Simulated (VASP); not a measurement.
Cl2, in a box:

```
Cl
1.0
    12.00000    0.00000    0.00000
     0.00000   12.30000    0.00000
     0.00000    0.00000   12.60000
Cl
2
Direct
  0.50000 0.50000 0.42049
  0.50000 0.50000 0.57951
```

Base run:

* Program: VASP 6.6.1
* Functional: HSE06
* Potentials or basis: VASP PAW PBE potentials, release 64 (Cl)
* Cutoff: 520 eV
* k mesh: 1 × 1 × 1
* Occupations: fermi-dirac, width 0.01 eV
* Spin: no spin polarisation

Its results: gap between the frontier levels 4.70 eV; largest force 0.741 eV/Å.

Task: The run is repeated on the same cell with these changes: functional from HSE06 to PBE. What comes out?

Result: Gap between the frontier levels 3.00 eV; largest force 0.183 eV/Å.

Caveats: the PAW data sets were made with another functional, which shifts forces and pressure a little (at least some runs).

Wall-clock times with 2 atoms in the input: PBE single point, 2.3 min; HSE06 single point, 8 min. They ran on one MPI rank of Intel Xeon Platinum 8488C (Sapphire Rapids). Each time covers all that its run computed. The hosts were shared, so the times are rough.
